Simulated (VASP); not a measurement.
A run of VASP 6.6.1 is set up as follows.

The input INCAR:

```
PREC = Accurate
ENCUT = 600
EDIFF = 1E-6
ISMEAR = -1
SIGMA = 0.1
LREAL = F
LASPH = T
NELM = 120
ALGO = Normal
ISIF = 2
LWAVE = F
LCHARG = T
LELF = T
LVHAR = T
NBANDS = 16
GGA_COMPAT = F
```

Contents of KPOINTS:

```
regular mesh
0
Gamma
  22 22 12
```

POSCAR

```
Co
1.0
    2.3995686430      0.0000000000      0.0000000000
   -1.1997843215      2.0780874030      0.0000000000
    0.0000000000      0.0000000000      3.8656883379
Co
2
Direct
    0.3333333333      0.6666666667      0.2500000000
    0.6666666667      0.3333333333      0.7500000000
```

Potentials or basis: VASP PAW LDA potentials, release 64 (Co).

Command:

```bash
$ cat potpaw_LDA.64/Co/POTCAR > POTCAR
$ mpirun -np 1 vasp_std > vasp.out
```

(1) What does it give for the pressure?

(2) Estimate the band gap on the k mesh.

Answers

(1) -1.0 GPa.

(2) zero (bands 9 and 10 overlap by 1.75 eV).

Caveat: the run has no spin polarisation.

The LDA single point behind this (2 atoms in its input) took 95 s on one MPI rank of Intel Xeon 8481C. The host was shared with other jobs.
